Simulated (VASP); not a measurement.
# YbHfGeBr2 (P3m1) in VASP: single point with PBE

Aim: the single point of YbHfGeBr2 with PBE.

All numbers are computed with VASP 6.6.1; they aren't measurements. Logs are shortened: lines on timing, memory, paths and dates and some standing lists are left out, and cuts for length are marked.

### 1 The cell of the first run

Symmetry: P3m1, No. 156, trigonal system. Conventional cell: a = 4.092 Å, b = 4.092 Å, c = 9.128 Å, α = 90.00°, β = 90.00°, γ = 120.00°. Yb (site symmetry 3m) has 3 Br at 2.91 Å and 3 Ge at 2.96 Å and 3 Hf at 3.79 Å within 3.8 Å. Within 3.5 Å of Hf (site symmetry 3m) lie 3 Ge at 2.64 Å and 3 Br at 2.92 Å. Within 3.5 Å of Ge (site symmetry 3m) lie 3 Hf at 2.64 Å and 3 Yb at 2.96 Å and 1 Br at 3.47 Å. Br (site symmetry 3m) has 3 Yb at 2.91 Å and 1 Ge at 3.47 Å and 3 Br at 3.63 Å within 3.8 Å. Br (site symmetry 3m) has 3 Hf at 2.92 Å and 3 Br at 3.63 Å and 3 Ge at 3.74 Å within 3.8 Å.

The cell was generated, and may not be a known phase.

### 2 Single point, PBE, collinear spin, ferromagnetic start

The input, INCAR:

```
PREC = Accurate
ENCUT = 520
EDIFF = 1E-7
ISMEAR = 0
SIGMA = 0.1
LREAL = False
LASPH = True
NELM = 150
ALGO = Normal
ISIF = 2
LWAVE = False
LCHARG = False
ISPIN = 2
MAGMOM = 1 0 0 0 0
LORBIT = 11
LMAXMIX = 6
GGA = PE
NBANDS = 43
```

The input, KPOINTS:

```
regular mesh
0
Gamma
  6 6 2
```

The input, POSCAR:

```
YbHfGeBr2
1.0
    4.0916091393      0.0000000000      0.0000000000
   -2.0458045697      3.5434374570      0.0000000000
    0.0000000000      0.0000000000      9.1282672285
Yb Hf Ge Br
1 1 1 2
Direct
    0.6666666667      0.3333333333      0.4308088181
    0.0000000000      0.0000000000      0.7553234623
    0.3333333333      0.6666666667      0.6255027344
    0.3333333333      0.6666666667      0.2448606290
    0.6666666667      0.3333333333      0.9435023462
```

Potentials or basis: VASP PAW PBE potentials, release 64 (Yb, Hf_pv, Ge_d, Br).

On the command line:

```console
$ cat potpaw_PBE.64/Yb/POTCAR potpaw_PBE.64/Hf_pv/POTCAR potpaw_PBE.64/Ge_d/POTCAR potpaw_PBE.64/Br/POTCAR > POTCAR
$ mpirun -np 1 vasp_std > vasp.out
```

OUTCAR:

```text
PREC = Accurate
   ENCUT = 520
   EDIFF = 1E-7
   ISMEAR = 0
   LREAL = False
   LASPH = True
   NELM = 150
   ISIF = 2
   ISPIN = 2
   LORBIT = 11
   GGA = PE

 ion  position               nearest neighbor table
   1  0.667  0.333  0.431-   4 2.91   4 2.91   4 2.91   3 2.96   3 2.96   3 2.96   2 3.79   2 3.79
                             2 3.79
   2  0.000  0.000  0.755-   3 2.64   3 2.64   3 2.64   5 2.92   5 2.92   5 2.92   1 3.79   1 3.79
                             1 3.79
   3  0.333  0.667  0.626-   2 2.64   2 2.64   2 2.64   1 2.96   1 2.96   1 2.96
   4  0.333  0.667  0.245-   1 2.91   1 2.91   1 2.91
   5  0.667  0.333  0.944-   2 2.92   2 2.92   2 2.92

  LATTYP: Found a hexagonal cell.
 ALAT       =     4.0916091393
 C/A-ratio  =     2.2309724408

  Lattice vectors:

 A1 = (   4.0916091393,   0.0000000000,   0.0000000000)
 A2 = (  -2.0458045697,   3.5434374570,   0.0000000000)
 A3 = (   0.0000000000,   0.0000000000,   9.1282672285)

Analysis of symmetry for initial positions (statically):
=====================================================================
 Subroutine PRICEL returns:
 Original cell was already a primitive cell.

 Routine SETGRP: Setting up the symmetry group for a
 hexagonal supercell.

 Subroutine GETGRP returns: Found  6 space group operations
 (whereof  6 operations were pure point group operations)
 out of a pool of 24 trial point group operations.

The static configuration has the point symmetry C_3v.

Analysis of symmetry for dynamics (positions and initial velocities):
=====================================================================
 Subroutine PRICEL returns:
 Original cell was already a primitive cell.

 Routine SETGRP: Setting up the symmetry group for a
 hexagonal supercell.

 Subroutine GETGRP returns: Found  6 space group operations
 (whereof  6 operations were pure point group operations)
 out of a pool of 24 trial point group operations.

The dynamic configuration has the point symmetry C_3v.

Analysis of structural, dynamic, and magnetic symmetry:
=====================================================================
 Subroutine PRICEL returns:
 Original cell was already a primitive cell.

 Routine SETGRP: Setting up the symmetry group for a
 hexagonal supercell.

 Subroutine GETGRP returns: Found  6 space group operations
 (whereof  6 operations were pure point group operations)
 out of a pool of 24 trial point group operations.

The overall configuration has the point symmetry C_3v.

 Subroutine INISYM returns: Found  6 space group operations
 (whereof  6 operations are pure point group operations),
 and found     1 'primitive' translations

----------------------------------------------------------------------------------------

                                     Primitive cell

  volume of cell :     132.3449

  direct lattice vectors                    reciprocal lattice vectors
     4.091609139  0.000000000  0.000000000     0.244402622  0.141105919  0.000000000
    -2.045804570  3.543437457  0.000000000     0.000000000  0.282211839  0.000000000
     0.000000000  0.000000000  9.128267229     0.000000000  0.000000000  0.109549817

  length of vectors
     4.091609139  4.091609139  9.128267229     0.282211839  0.282211839  0.109549817

  position of ions in fractional coordinates (direct lattice)
     0.666666667  0.333333333  0.430808818
     0.000000000  0.000000000  0.755323462
     0.333333333  0.666666667  0.625502734
     0.333333333  0.666666667  0.244860629
     0.666666667  0.333333333  0.943502346

  ion indices of the primitive-cell ions
   primitive index   ion index
                 1           1
                 2           2
                 3           3
                 4           4
                 5           5

----------------------------------------------------------------------------------------

 KPOINTS: regular mesh
[... 32 lines left out ...]
  0.000000  0.000000  0.500000      1.000000
  0.166667  0.000000  0.500000      6.000000
  0.333333  0.000000  0.500000      6.000000
  0.500000  0.000000  0.500000      3.000000
  0.166667  0.166667  0.500000      6.000000
  0.333333  0.166667  0.500000     12.000000
  0.333333  0.333333  0.500000      2.000000
   k-points           NKPTS =     14   k-points in BZ     NKDIM =     14   number of bands    NBANDS=     43
   number of dos      NEDOS =    301   number of ions     NIONS =      5
   total plane-waves  NPLWV =  63000
   dimension x,y,z NGX =    30 NGY =   30 NGZ =   70
   dimension x,y,z NGXF=    60 NGYF=   60 NGZF=  140
   ions per type =               1   1   1   2
   NGX,Y,Z   is equivalent  to a cutoff of  12.19, 12.19, 12.75 a.u.
   NGXF,Y,Z  is equivalent  to a cutoff of  24.38, 24.38, 25.50 a.u.
 SYSTEM =  unknown system
   PREC   = accura    normal or accurate (medium, high low for compatibility)
   ISTART =      0    job   : 0-new  1-cont  2-samecut
   ICHARG =      2    charge: 1-file 2-atom 10-const
   ISPIN  =      2    spin polarized calculation?
   LNONCOLLINEAR =      F non collinear calculations
   LSORBIT =      F    spin-orbit coupling
   LASPH  =      T    aspherical Exc in radial PAW
   ENCUT  =  520.0 eV  38.22 Ry    6.18 a.u.   7.61  7.61 16.97*2*pi/ulx,y,z
   NELM   =    150;   NELMIN=  2; NELMDL= -5     # of ELM steps
   EDIFF  = 0.1E-06   stopping-criterion for ELM
   LREAL  =      F    real-space projection
   EDIFFG = 0.1E-05   stopping-criterion for IOM
   NSW    =      0    number of steps for IOM
   IBRION =     -1    ionic relax: 0-MD 1-quasi-New 2-CG
   NFREE  =      0    steps in history (QN), initial steepest desc. (CG)
   ISIF   =      2    stress and relaxation
   ISYM   =      2    0-nonsym 1-usesym 2-fastsym
   POTIM  = 0.5000    time-step for ionic-motion
   TEBEG  =    0.0;   TEEND  =   0.0 temperature during run
   PSTRESS=    0.0 pullay stress
   NELECT =      62.0000    total number of electrons
   NUPDOWN=      -1.0000    fix difference up-down
   EMIN   =  10.00;   EMAX   =-10.00  energy-range for DOS
   EFERMI =   0.00;   METHOD = LEGACY
   ISMEAR =     0;   SIGMA  =   0.10  broadening in eV -4-tet -1-fermi 0-gaus
   EFERMI_NEDOS =   21; number of points for ismear=-14 and -15
   IALGO  =     38    algorithm
   IMIX   =      4    mixing-type and parameters
     AMIX     =   0.40;   BMIX     =  1.00
     AMIX_MAG =   1.60;   BMIX_MAG =  1.00
  volume/ion in A,a.u.               =      26.47       178.62
  Fermi-wavevector in a.u.,A,eV,Ry     =   1.271461  2.402713 21.995349  1.616613
  Thomas-Fermi vector in A             =   2.404393
   LORBIT       =     11    0 simple, 1 ext, 2 COOP (PROOUT), +10 PAW based schemes
   GGA     = PE    functional components
   LHFCALC =     F    Hartree Fock is set to
   AEXX    =    0.0000 exact exchange contribution
   IVDW    =     0    specifies the selected vdW correction
   LEPSILON=     F    determine dielectric tensor
   LRPA    =     F    only Hartree local field effects (RPA)
 spin polarized calculation
 Gauss-broadening in eV      SIGMA  =   0.10
  energy-cutoff  :      520.00
  volume of cell :      132.34
 maximum number of plane-waves:      3627
   NGX = 15   NGY = 15   NGZ = 33

 number of electron      61.9999991 magnetization      -0.0000237

 number of electron      61.9999991 magnetization       0.0002822

 Free energy of the ion-electron system (eV)
  ---------------------------------------------------
  ext. energy  EPLUGINS =         0.00000000
  ---------------------------------------------------
  free energy    TOTEN  =       -26.57456684 eV

  energy without entropy =      -26.57295592  energy(sigma->0) =      -26.57376138

 E-fermi :   3.7036     XC(G=0):  -9.5909

 val. band max:        3.5202070671   @ k =   0.0000   0.0000   0.0000
 cond. band min:       3.8453608418   @ k =   0.5000   0.0000   0.0000
 fundamental gap:      0.3251537747
 Fermi energy:         3.7035735032

 spin component 1

 k-point     1 :       0.0000    0.0000    0.0000
  band No.  band energies     occupation
      1     -47.8944      1.00000
      2     -28.2205      1.00000
      3     -28.1558      1.00000
      4     -28.1558      1.00000
      5     -20.2768      1.00000
      6     -20.2768      1.00000
[... 633 lines left out ...]
     42       9.2085      0.00000
     43       9.9703      0.00000
 Fermi energy:         3.7035735032

 spin component 2

 k-point     1 :       0.0000    0.0000    0.0000
  band No.  band energies     occupation
      1     -47.8945      1.00000
      2     -28.2204      1.00000
      3     -28.1557      1.00000
      4     -28.1557      1.00000
      5     -20.2769      1.00000
      6     -20.2769      1.00000
[... 633 lines left out ...]
     42       9.2085      0.00000
     43       9.9704      0.00000

------------------------ aborting loop because EDIFF is reached ----------------------------------------

  FORCE on cell =-STRESS in cart. coord.  units (eV):
  Direction    XX          YY          ZZ          XY          YZ          ZX
  --------------------------------------------------------------------------------------
  -------------------------------------------------------------------------------------
  Total       -1.3371684     -1.3371684      2.5853565      0.0000000      0.0000000     -0.0000000
  in kB      -16.1878593    -16.1878593     31.2985173      0.0000000      0.0000000     -0.0000000
  external PRESSURE =      -0.3590671 kB  Pullay stress =       0.0000000 kB

 VOLUME and BASIS-vectors are now :
 -----------------------------------------------------------------------------
  energy-cutoff  :      520.00
  volume of cell :      132.34
      direct lattice vectors                 reciprocal lattice vectors
     4.091609139  0.000000000  0.000000000     0.244402622  0.141105919  0.000000000
    -2.045804570  3.543437457  0.000000000     0.000000000  0.282211839  0.000000000
     0.000000000  0.000000000  9.128267229     0.000000000  0.000000000  0.109549817

 POSITION                                       TOTAL-FORCE (eV/Angst)
 -----------------------------------------------------------------------------------
      2.04580      1.18115      3.93254        -0.000000     -0.000000      0.114955
      0.00000      0.00000      6.89479         0.000000      0.000000      0.240606
     -0.00000      2.36229      5.70976         0.000000      0.000000     -0.211870
     -0.00000      2.36229      2.23515         0.000000     -0.000000     -0.027362
      2.04580      1.18115      8.61254         0.000000      0.000000     -0.116329
 -----------------------------------------------------------------------------------
    total drift:                               -0.000001      0.000000     -0.000217

  FREE ENERGIE OF THE ION-ELECTRON SYSTEM (eV)
  ---------------------------------------------------
  free  energy   TOTEN  =       -26.5745668397 eV

  energy  without entropy=      -26.5729559237  energy(sigma->0) =      -26.57376138

 total charge

# of ion       s       p       d       f       tot
--------------------------------------------------
    1        2.114   6.035   0.363  13.614  22.125
    2        0.297   6.315   1.476   0.000   8.088
    3        1.143   1.457   9.981   0.000  12.581
    4        1.610   3.281   0.015   0.000   4.907
    5        1.613   3.229   0.023   0.000   4.864
--------------------------------------------------
tot          6.777  20.317  11.858  13.614  52.565

 magnetization (x)

# of ion       s       p       d       f       tot
--------------------------------------------------
    1        0.000   0.000   0.000  -0.000  -0.000
    2        0.000   0.000   0.000   0.000   0.000
    3       -0.000  -0.000   0.000   0.000  -0.000
    4        0.000   0.000   0.000   0.000   0.000
    5       -0.000  -0.000   0.000   0.000  -0.000
--------------------------------------------------
tot          0.000  -0.000   0.000  -0.000  -0.000
```

It took 18 min on 1 thread of AMD EPYC 9R45 (Zen 5), shared host; peak memory 0.38 GiB.

Results:

```yaml
Free_energy: -26.5746 eV
Pressure: 0.0 GPa
Largest_force: 0.241 eV/Å
Band_gap_on_the_k_mesh: 0.33 eV (least direct gap 0.34 eV)
Net_moment: 0.00 μB per cell
Valence_electrons_inside_the_program's_atomic_spheres: Yb 22.12; Hf 8.09; Ge 12.58; Br 4.91, 4.86
```

Forces in eV/Å, atoms in the order of the input:
```
Yb   0.000  0.000  0.115
Hf   0.000  0.000  0.241
Ge   0.000  0.000 -0.212
Br   0.000  0.000 -0.027
Br   0.000  0.000 -0.116
```

Stress tensor (GPa, compression positive):
```
-1.62  0.00  0.00
 0.00 -1.62  0.00
 0.00  0.00  3.13
```

Caveat: spin-orbit coupling is left out, which moves the levels of the heavy elements. A k mesh can miss the band edges.
